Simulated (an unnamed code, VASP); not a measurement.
Sc: VASP beside the unnamed code

```
CELL_PARAMETERS angstrom
3.18348 0.00000 0.00000
-1.59174 2.75698 0.00000
0.00000 0.00000 25.20708
ATOMIC_POSITIONS crystal
Sc 0.33333 0.66667 0.27770
Sc 0.66667 0.33333 0.38143
Sc 0.33333 0.66667 0.49051
```

Alike in both runs: task single point; functional r2SCAN; k mesh 12 × 12 × 1; occupations methfessel-paxton of order 1, width 0.1 eV; no spin polarisation.

|  | VASP | unnamed code |
| --- | --- | --- |
| version | VASP 6.6.1 | unnamed code |
| potentials or method | VASP PAW PBE potentials, release 64 (Sc_sv) | scalar-relativistic, plane waves, PAW |
| plane-wave cutoff (eV) | 440 | 500 |
| valence electrons in the cell | 33 | 33 |

|  | VASP | unnamed code | unnamed code less VASP |
| --- | --- | --- | --- |
| gap on the k mesh at the Fermi level (eV) | none | none | - |
| rms of the force components (eV/Å) | 0.097 | 0.094 | -0.0030 |

VASP's potentials were made for PBE, not for r2SCAN. Atom by atom the forces differ by 0.007 eV/Å (rms over components). A gap of «none» marks a metal or a gap that the smearing closes. The unnamed code's warnings: xc potential rough in thin density.

How long it took:

- unnamed code: 5.8 s of wall time on 4 threads of an Intel Xeon Platinum 8375C (Ice Lake), started by `dft run input.yaml --threads 4 --pin off --max-ram 10240MiB --backend cpu --events-out ev --progress --plain --runs-dir out`.

Each time is that of a single run on a shared host, so it is rough. A run may also have computed things that aren't shown. The unnamed code was a development build. These times show the scale of the cost.
